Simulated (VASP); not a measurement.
Input of a VASP 6.6.1 run:

Contents of INCAR:

```
SYSTEM = PtSe2
PREC = Accurate ; ENCUT = 520
EDIFF = 1E-6 ; ISMEAR = 0
SIGMA = 0.1 ; LREAL = .False.
LASPH = .True. ; NELM = 100
ALGO = Normal ; ISIF = 2
LWAVE = .False. ; LCHARG = .False.
GGA = PE ; NBANDS = 31
```

KPOINTS

```
Automatic mesh
0
Gamma
  10 10 4
  0 0 0
```

File POSCAR:

```
PtSe2
1.0
    3.6051328973      0.0000000000      0.0000000000
    0.0000000000      3.6051328973      0.0000000000
    0.0000000000      0.0000000000     10.7687406491
Pt Se
2 4
Direct
    0.5000000000      0.0000000000      0.4245728303
    0.0000000000      0.5000000000      0.5754271697
    0.0000000000      0.0000000000      0.0000000000
    0.5000000000      0.5000000000      0.0000000000
    0.5000000000      0.0000000000      0.6563300005
    0.0000000000      0.5000000000      0.3436699995
```

Potentials or basis: VASP PAW PBE potentials, release 64 (Pt, Se).

Launch:

```sh
$ cat potpaw_PBE.64/Pt/POTCAR potpaw_PBE.64/Se/POTCAR > POTCAR
$ mpirun -np 1 vasp_std > vasp.out
```

Problem. Predict the band gap on the k mesh.

Solution. Zero (bands 22 and 23 overlap by 1.53 eV).

Problem. What does it give for the largest force?

Solution. 0.013 eV/Å.

Problem. Predict the pressure.

Solution. 0.0 GPa.

Forces in eV/Å, atoms in the order of the input:
```
Pt   0.000  0.000 -0.013
Pt   0.000  0.000  0.013
Se   0.000  0.000  0.000
Se   0.000  0.000  0.000
Se   0.000  0.000  0.006
Se   0.000  0.000 -0.006
```

Caveat: spin-orbit coupling is left out, which moves the levels of the heavy elements; this functional lacks dispersion, which binds layers or chains, so the pressure and a relaxed spacing across them are unreliable.

Timing: the PBE single point behind this (6 atoms in its input) took 7 min of wall time on one MPI rank of Intel Xeon 8259CL. The host was shared with other jobs, which can slow a run.
